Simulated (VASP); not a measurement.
**La: relaxation of cell and atoms with RPBE**

La:

```xyz
1
Lattice="-2.1070 2.1070 2.1070 2.1070 -2.1070 2.1070 2.1070 2.1070 -2.1070" Properties=species:S:1:pos:R:3 pbc="T T T"
La    0.0000    0.0000    0.0000
```

This isn't the form of La at room conditions, which is double hcp.

```yaml
Program: VASP 6.6.1
Task: relaxation of cell and atoms
Functional: RPBE
Potentials_or_basis: VASP PAW PBE potentials, release 64 (La)
Cutoff: 600 eV
k_mesh: 11 × 11 × 11
Occupations: fermi-dirac, width 0.1 eV
Spin: no spin polarisation
Dipole_correction: no
Further_INCAR_settings: ALGO = Normal; EDIFF = 1e-06; IBRION = 2; EDIFFG = -0.01; NSW = 80; ISIF = 3
```

- Relaxed volume: 40.04 Å³/atom
- Relaxed cell: a = 3.733 Å, b = 3.733 Å, c = 3.733 Å, α = 109.47°, β = 109.47°, γ = 109.47°
- Space group after relaxing (to 0.1 Å): Im-3m (No. 229)
- Energy gained by relaxing: 13.4 meV/atom
- Ionic steps: 3
- Pressure after relaxing: 0.0 GPa
- Band gap on the k mesh: zero (an odd number of electrons rules out a gap without spin polarisation)

Step by step:
```
step  energy change (eV)  largest force (eV/Å)  pressure (GPa)  volume (Å³)
   1              0.0000                0.0000            1.73        37.42
   2             -0.0132                0.0000            0.23        39.64
   3             -0.0134                0.0000           -0.02        40.04
```

Final structure:
```yaml
crystal:
  lattice:
    - [-2.15508, 2.15508, 2.15508]
    - [2.15508, -2.15508, 2.15508]
    - [2.15508, 2.15508, -2.15508]
  atoms:
    - { symbol: La, position: [0.00000, 0.00000, 0.00000] }
```

Levels at points of the mesh, in eV from the Fermi level:
```csv
k point,band 2,band 3,band 4,band 5,band 6,band 7,band 8,band 9
"(0.00, 0.00, 0.00)",-16.17,-16.17,-16.17,-3.23,1.38,1.38,1.38,1.42
```

It took 2.3 min on 1 thread of Intel(R) Xeon(R) Platinum 8259CL CPU @ 2.50GHz (Skylake/Cascade Lake), on a shared host, peak memory 0.2 GiB.

Caveat: the PAW data sets were made with another functional, which shifts forces and pressure a little; spin-orbit coupling is left out, which moves the levels of the heavy elements.
